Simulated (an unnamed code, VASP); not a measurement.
# GaN: VASP beside the unnamed code

```
Ga N
1.0
     9.56700    0.00000    0.00000
     0.00000   10.37000    0.00000
     0.00000    0.00000   21.94410
Ga N
36 36
Direct
  0.16667 0.00000 0.11393
  0.00000 0.25000 0.15588
  0.00000 0.00621 0.24157
  0.16667 0.25705 0.28128
  0.16668 0.00419 0.37118
  0.00001 0.27100 0.39732
  0.16667 0.50000 0.11393
  0.00000 0.75000 0.15588
  0.00001 0.50621 0.24156
  0.16666 0.75703 0.28128
  0.16666 0.50420 0.37119
  0.99999 0.77109 0.39734
  0.50000 0.00000 0.11393
  0.33333 0.25000 0.15588
  0.33334 0.00621 0.24157
  0.50000 0.25703 0.28128
  0.50001 0.00420 0.37119
  0.33334 0.27104 0.39732
  0.50000 0.50000 0.11393
  0.33333 0.75000 0.15588
  0.33333 0.50621 0.24156
  0.50000 0.75704 0.28128
  0.50000 0.50420 0.37118
  0.33334 0.77105 0.39732
  0.83333 0.00000 0.11393
  0.66667 0.25000 0.15588
  0.66667 0.00621 0.24157
  0.83333 0.25704 0.28128
  0.83332 0.00420 0.37119
  0.66668 0.27108 0.39732
  0.83333 0.50000 0.11393
  0.66667 0.75000 0.15588
  0.66667 0.50621 0.24156
  0.83334 0.75703 0.28128
  0.83336 0.50419 0.37118
  0.66667 0.77102 0.39732
  0.16667 0.18850 0.11393
  0.00000 0.43850 0.15588
  0.00000 0.19331 0.24269
  0.16667 0.44460 0.28222
  0.16668 0.19184 0.36865
  0.00001 0.44520 0.40854
  0.16667 0.68850 0.11393
  0.00000 0.93850 0.15588
  0.00000 0.69331 0.24268
  0.16667 0.94457 0.28222
  0.16665 0.69186 0.36867
  0.00000 0.94530 0.40856
  0.50000 0.18850 0.11393
  0.33333 0.43850 0.15588
  0.33333 0.19331 0.24269
  0.50001 0.44458 0.28222
  0.50002 0.19186 0.36866
  0.33334 0.44523 0.40853
  0.50000 0.68850 0.11393
  0.33333 0.93850 0.15588
  0.33333 0.69331 0.24269
  0.50001 0.94459 0.28222
  0.49999 0.69185 0.36865
  0.33335 0.94525 0.40855
  0.83333 0.18850 0.11393
  0.66667 0.43850 0.15588
  0.66667 0.19331 0.24268
  0.83334 0.44459 0.28222
  0.83332 0.19185 0.36865
  0.66667 0.44528 0.40854
  0.83333 0.68850 0.11393
  0.66667 0.93850 0.15588
  0.66667 0.69331 0.24269
  0.83334 0.94458 0.28222
  0.83335 0.69185 0.36866
  0.66667 0.94521 0.40854
```

Alike in both runs: task single point; functional PBE; dispersion D3(BJ); k mesh 1 × 1 × 1; occupations gaussian, width 0.03 eV; no spin polarisation.

|  | VASP | unnamed code |
| --- | --- | --- |
| version | VASP 6.6.1 | unnamed code |
| potentials or method | VASP PAW PBE potentials, release 64 (Ga_d, N) | scalar-relativistic, plane waves, PAW |
| plane-wave cutoff (eV) | 520 | 420 |
| valence electrons in the cell | 648 | 648 |

VASP gave:

* gap on the k mesh at the Fermi level (eV): 0.69
* rms of the force components (eV/Å): 0.520

Question: What did the unnamed code give for the same quantities?

Answer: gap on the k mesh at the Fermi level (eV): 0.70; rms of the force components (eV/Å): 0.521.

The unnamed code's warnings: near symmetry operation missed by atoms.

Run times:

|  | VASP | unnamed code |
| --- | --- | --- |
| wall time | not given | 28 s |
| run on | 1 core | 8 threads |
| processor | Intel Xeon 8259CL | Intel Xeon at 2.5 GHz (Skylake/Cascade Lake) |
| launch command | `mpirun -np 1 vasp_gam > vasp.out` | `dft run input.yaml --threads 8 --pin off --max-ram 15360MiB --backend cpu --events-out ev --progress --plain --runs-dir out` |

Each run was timed once on a shared host, so it is rough. A run may also have computed things that aren't shown. The unnamed code was a development build. These times show the scale of the cost.
